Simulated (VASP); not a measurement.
# AgH8O4F in VASP: a series of runs

Runs on AgH8O4F. Level: PBE+D3(BJ). Tasks: single point.

Everything below comes from runs of VASP 6.6.1. Logs are shortened: lines on timing, memory, paths and dates and some standing lists are left out, and cuts for length are marked.

### Step 1. The cell of the first run

The cell holds a disordered packing, 14 atoms: a = 5.474 Å, b = 5.474 Å, c = 5.474 Å, α = 90.00°, β = 90.00°, γ = 90.00°.

### Step 2. Single point, PBE+D3(BJ)

Contents of INCAR:

```
SYSTEM = AgH8O4F
PREC = Accurate
ENCUT = 520
EDIFF = 1E-6
ISMEAR = -1
SIGMA = 0.02
LREAL = .FALSE.
LASPH = .TRUE.
NELM = 120
ALGO = Normal
ISIF = 2
LWAVE = .FALSE.
LCHARG = .FALSE.
GGA = PE
IVDW = 12
NBANDS = 38
GGA_COMPAT = .FALSE.
```

Contents of KPOINTS:

```
regular mesh
0
G
  1 1 1
  0 0 0
```

Contents of POSCAR:

```
AgH8O4F
1.0
    5.4737040000      0.0000000000      0.0000000000
    0.0000000000      5.4737040000      0.0000000000
    0.0000000000      0.0000000000      5.4737040000
O H Ag F
4 8 1 1
Direct
    0.7463684554      0.6731456432      0.2011983111
    0.5430509213      0.2668576891      0.6771283212
    0.3218478749      1.0867047250      0.0605622810
    0.8954631087     -0.0026672980      0.8847573782
    0.8762256783      0.5568441406      0.2444414239
    0.5870065316      0.6015853250      0.1974896706
    0.4527647092      0.3650544494      0.5678787161
    0.4456397350      0.2482231410      0.8257662453
    0.2862230037      1.1666505898      0.2150463379
    0.1556532834      1.1087738760     -0.0096095806
    0.7782481479      0.1065823070      0.8021807537
    0.8074605423     -0.1373110420      0.9995790784
    0.0775891426      0.7621164754      0.6379957703
    0.1909127713      0.5043020229      0.3765274849
```

Potentials or basis: VASP PAW PBE potentials, release 64 (O, H, Ag, F).

The run is started by

```
$ cat potpaw_PBE.64/O/POTCAR potpaw_PBE.64/H/POTCAR potpaw_PBE.64/Ag/POTCAR potpaw_PBE.64/F/POTCAR > POTCAR
$ mpirun -np 1 vasp_gam > vasp.out
```

OUTCAR:

```text
SYSTEM = AgH8O4F
   PREC = Accurate
   ENCUT = 520
   EDIFF = 1E-6
   ISMEAR = -1
   LREAL = .FALSE.
   LASPH = .TRUE.
   NELM = 120
   ISIF = 2
   GGA = PE
   IVDW = 12
 IVDW          = 12

 ion  position               nearest neighbor table
   1  0.746  0.673  0.201-   6 0.96   5 0.98
   2  0.543  0.267  0.677-   7 0.94   8 0.98
   3  0.322  0.087  0.061-   9 0.97  10 0.99
   4  0.895  0.997  0.885-  11 0.99  12 1.08  13 2.12
   5  0.876  0.557  0.244-   1 0.98
   6  0.587  0.602  0.197-   1 0.96
   7  0.453  0.365  0.568-   2 0.94
   8  0.446  0.248  0.826-   2 0.98
   9  0.286  0.167  0.215-   3 0.97
  10  0.156  0.109  0.990-   3 0.99
  11  0.778  0.107  0.802-   4 0.99
  12  0.807  0.863  1.000-   4 1.08
  13  0.078  0.762  0.638-  14 2.10   4 2.12
  14  0.191  0.504  0.377-  13 2.10

  LATTYP: Found a simple cubic cell.
 ALAT       =     5.4737040000

  Lattice vectors:

 A1 = (   5.4737040000,   0.0000000000,   0.0000000000)
 A2 = (   0.0000000000,   5.4737040000,   0.0000000000)
 A3 = (   0.0000000000,   0.0000000000,   5.4737040000)

Analysis of symmetry for initial positions (statically):
=====================================================================
 Subroutine PRICEL returns:
 Original cell was already a primitive cell.

 Routine SETGRP: Setting up the symmetry group for a
 simple cubic supercell.

 Subroutine GETGRP returns: Found  1 space group operations
 (whereof  1 operations were pure point group operations)
 out of a pool of 48 trial point group operations.

The static configuration has the point symmetry C_1 .

Analysis of symmetry for dynamics (positions and initial velocities):
=====================================================================
 Subroutine PRICEL returns:
 Original cell was already a primitive cell.

 Routine SETGRP: Setting up the symmetry group for a
 simple cubic supercell.

 Subroutine GETGRP returns: Found  1 space group operations
 (whereof  1 operations were pure point group operations)
 out of a pool of 48 trial point group operations.
[... 106 lines left out ...]
   NFREE  =      0    steps in history (QN), initial steepest desc. (CG)
   ISIF   =      2    stress and relaxation
   ISYM   =      2    0-nonsym 1-usesym 2-fastsym
   POTIM  = 0.5000    time-step for ionic-motion
   TEBEG  =    0.0;   TEEND  =   0.0 temperature during run
   PSTRESS=    0.0 pullay stress
   NELECT =      50.0000    total number of electrons
   NUPDOWN=      -1.0000    fix difference up-down
   EMIN   =  10.00;   EMAX   =-10.00  energy-range for DOS
   EFERMI =   0.00;   METHOD = LEGACY
   ISMEAR =    -1;   SIGMA  =   0.02  broadening in eV -4-tet -1-fermi 0-gaus
   EFERMI_NEDOS =   21; number of points for ismear=-14 and -15
   IALGO  =     38    algorithm
   IMIX   =      4    mixing-type and parameters
     AMIX     =   0.40;   BMIX     =  1.00
     AMIX_MAG =   1.60;   BMIX_MAG =  1.00
  volume/ion in A,a.u.               =      11.71        79.05
  Fermi-wavevector in a.u.,A,eV,Ry     =   1.101836  2.082168 16.518044  1.214042
  Thomas-Fermi vector in A             =   2.238269
   LORBIT       =      0    0 simple, 1 ext, 2 COOP (PROOUT), +10 PAW based schemes
   GGA     = PE    functional components
   LHFCALC =     F    Hartree Fock is set to
   AEXX    =    0.0000 exact exchange contribution
   IVDW    =    12    specifies the selected vdW correction
   LEPSILON=     F    determine dielectric tensor
   LRPA    =     F    only Hartree local field effects (RPA)
 non-spin polarized calculation
  energy-cutoff  :      520.00
  volume of cell :      164.00
 maximum number of plane-waves:      2193
 NGX is ok and might be reduce to    42

 number of electron      49.9999999 magnetization

 Free energy of the ion-electron system (eV)
  ---------------------------------------------------
  ext. energy  EPLUGINS =         0.00000000
  ---------------------------------------------------
  free energy    TOTEN  =       -64.42511667 eV

  energy without entropy =      -64.42511667  energy(sigma->0) =      -64.42511667

 E-fermi :  -1.9438     XC(G=0):  -7.2042

 val. band max:       -2.4294734276   @ k =   0.0000   0.0000   0.0000
 cond. band min:       0.8568628891   @ k =   0.0000   0.0000   0.0000
 fundamental gap:      3.2863363167
 Fermi energy:        -1.9438489141

 k-point     1 :       0.0000    0.0000    0.0000
  band No.  band energies     occupation
      1     -22.8553      2.00000
      2     -22.0575      2.00000
      3     -21.7159      2.00000
      4     -21.1538      2.00000
      5     -20.9708      2.00000
      6     -10.1741      2.00000
[... 29 lines left out ...]
     36       8.9629      0.00000
     37       9.3165      0.00000
 [bands above 37 left out]

------------------------ aborting loop because EDIFF is reached ----------------------------------------

 Edisp (eV)   -0.68979

 E8    (eV) :    -0.1826

  FORCE on cell =-STRESS in cart. coord.  units (eV):
  Direction    XX          YY          ZZ          XY          YZ          ZX
  --------------------------------------------------------------------------------------
  -------------------------------------------------------------------------------------
  Total       0.06442    -0.82897     1.64439     0.06970     0.45185     1.03442
  in kB       0.62931    -8.09857    16.06464     0.68088     4.41430    10.10561
  external pressure =        2.87 kB  Pullay stress =        0.00 kB

 VOLUME and BASIS-vectors are now :
 -----------------------------------------------------------------------------
  energy-cutoff  :      520.00
  volume of cell :      164.00
      direct lattice vectors                 reciprocal lattice vectors
     5.473704000  0.000000000  0.000000000     0.182691647  0.000000000  0.000000000
     0.000000000  5.473704000  0.000000000     0.000000000  0.182691647  0.000000000
     0.000000000  0.000000000  5.473704000     0.000000000  0.000000000  0.182691647

 POSITION                                       TOTAL-FORCE (eV/Angst)
 -----------------------------------------------------------------------------------
      4.08540      3.68460      1.10130         0.806763      0.894349     -0.432973
      2.97250      1.46070      3.70640         1.442063     -0.777014      0.607526
      1.76170      0.47460      0.33150        -0.425466      0.592067      0.286566
      4.90150      5.45910      4.84290        -0.552635     -1.297370      0.739079
      4.79620      3.04800      1.33800        -0.002314     -0.106772      0.016324
      3.21310      3.29290      1.08100        -0.730529     -0.484471      0.094889
      2.47830      1.99820      3.10840        -1.001059      1.038849     -1.224205
      2.43930      1.35870      4.52000        -0.327879     -0.244448      0.561679
      1.56670      0.91220      1.17710         0.528728      0.259241      0.604855
      0.85200      0.59540      5.42110         0.097832     -0.645682     -0.188625
      4.25990      0.58340      4.39090        -0.442762     -0.029740     -0.333519
      4.41980      4.72210      5.47140         0.566857      1.115004     -0.514910
      0.42470      4.17160      3.49220        -0.092060     -0.234674     -0.420307
      1.04500      2.76040      2.06100         0.132462     -0.079339      0.203621
 -----------------------------------------------------------------------------------
    total drift:                               -0.000207      0.000436      0.000661

  FREE ENERGIE OF THE ION-ELECTRON SYSTEM (eV)
  ---------------------------------------------------
  free  energy   TOTEN  =       -65.1149025674 eV

  energy  without entropy=      -65.1149025673  energy(sigma->0) =      -65.11490257
```

OSZICAR:

```text
N       E                     dE             d eps       ncg     rms          rms(c)
DAV:   1     0.414204137430E+03    0.41420E+03   -0.27977E+04    76   0.123E+03
DAV:   2    -0.338653867331E+02   -0.44807E+03   -0.41866E+03    90   0.303E+02
DAV:   3    -0.709924054805E+02   -0.37127E+02   -0.36877E+02    96   0.954E+01
DAV:   4    -0.714645873919E+02   -0.47218E+00   -0.47163E+00    88   0.116E+01
DAV:   5    -0.714697402819E+02   -0.51529E-02   -0.51525E-02    90   0.121E+00    0.168E+01
DAV:   6    -0.645695083430E+02    0.69002E+01   -0.21583E+01    88   0.257E+01    0.735E+00
DAV:   7    -0.644956902031E+02    0.73818E-01   -0.13764E+00    88   0.616E+00    0.466E+00
DAV:   8    -0.644244860371E+02    0.71204E-01   -0.20085E-01    96   0.331E+00    0.812E-01
DAV:   9    -0.644226222552E+02    0.18638E-02   -0.45308E-02    96   0.122E+00    0.312E-01
DAV:  10    -0.644239619925E+02   -0.13397E-02   -0.52030E-03    88   0.437E-01    0.169E-01
DAV:  11    -0.644250451950E+02   -0.10832E-02   -0.10563E-03    82   0.215E-01    0.497E-02
DAV:  12    -0.644251001941E+02   -0.54999E-04   -0.13142E-04    96   0.827E-02    0.164E-02
DAV:  13    -0.644251136136E+02   -0.13420E-04   -0.22010E-05    88   0.297E-02    0.769E-03
DAV:  14    -0.644251164544E+02   -0.28407E-05   -0.44844E-06    88   0.151E-02    0.323E-03
DAV:  15    -0.644251166690E+02   -0.21460E-06   -0.91577E-07    72   0.764E-03
   1 F= -.65114903E+02 E0= -.65114903E+02  d E =-.288175E-10
```

stdout:

```text
POSCAR found type information on POSCAR O H AgF
 POSCAR found :  4 types and      14 ions
 scaLAPACK will be used
 LDA part: xc-table for (Slater+PW92), standard interpolation
 POSCAR, INCAR and KPOINTS ok, starting setup
 FFT: planning ... GRIDC
 FFT: planning ... GRID_SOFT
 FFT: planning ... GRID
 WAVECAR not read
 entering main loop
```

Wall time 32 s (1 thread of Intel Xeon 8481C, shared host); peak memory 0.25 GiB.

Results:

- Free energy: -65.1149 eV
- Pressure: 0.3 GPa
- Largest force: 1.892 eV/Å
- Dispersion energy per atom: -0.049 eV

Forces on the atoms (eV/Å):
```
O    0.807  0.894 -0.433
O    1.442 -0.777  0.608
O   -0.425  0.592  0.287
O   -0.553 -1.297  0.739
H   -0.002 -0.107  0.016
H   -0.731 -0.484  0.095
H   -1.001  1.039 -1.224
H   -0.328 -0.244  0.562
H    0.529  0.259  0.605
H    0.098 -0.646 -0.189
H   -0.443 -0.030 -0.334
H    0.567  1.115 -0.515
Ag  -0.092 -0.235 -0.420
F    0.132 -0.079  0.204
```

Stress tensor (GPa, compression positive):
```
 0.06  0.07  1.01
 0.07 -0.81  0.44
 1.01  0.44  1.61
```

Caveat: the k points lie up to 1.15 Å⁻¹ apart, too coarse for converged energies, forces and pressures; the atoms stand as in a frame of molecular dynamics.

(Part 1 of 2 ends here.)
